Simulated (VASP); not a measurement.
Write the native input for VASP 6.6.1 that does the following.

```yaml
Task: electric field gradients
Functional: PBE
Potentials_or_basis: VASP PAW PBE potentials, release 64 (Zn)
Cutoff: 520 eV
k_mesh: 11 × 11 × 11
Occupations: fermi-dirac, width 0.05 eV
Spin: no spin polarisation
Dipole_correction: no
Further_INCAR_settings: ALGO = Normal; EDIFF = 1e-08; NBANDS = 19
```

The structure of Zn lies in POSCAR:

```
Zn
1.0
    0.0000000000      2.8595864212      2.8595864212
    2.8595864212      0.0000000000      2.8595864212
    2.8595864212      2.8595864212      0.0000000000
Zn
2
Direct
    0.0000000000      0.0000000000      0.0000000000
    0.2500000000      0.2500000000      0.2500000000
```

This cell differs from its parent crystal: volume scaled by 0.95.

These files were run (other wordings do the same):

INCAR

```
PREC = Accurate ; ENCUT = 520
EDIFF = 1E-8 ; ISMEAR = -1
SIGMA = 0.05 ; LREAL = False
LASPH = True ; NELM = 80
ALGO = Normal ; ISIF = 2
LWAVE = False ; LCHARG = False
GGA = PE ; LEFG = True
NBANDS = 19
```

KPOINTS

```
Automatic mesh
0
Gamma
  11 11 11
```

Potentials or basis: VASP PAW PBE potentials, release 64 (Zn).

The run is started by

```bash
$ cat potpaw_PBE.64/Zn/POTCAR > POTCAR
$ mpirun -np 1 vasp_std > vasp.out
```

It gave:

```yaml
Pressure: 1.8 GPa
Band_gap_on_the_k_mesh: zero (band 12 reaches 5.92 eV, above the bottom of band 13 at -0.24 eV)
```

Caveat: without QUAD_EFG the Cq values of the log hold for a quadrupole moment of 1 mb, not for the nuclei.

Wall time 43 s on 1 thread of Intel(R) Xeon(R) Platinum 8488C (Sapphire Rapids), with other jobs on the host, peak memory 0.18 GiB.
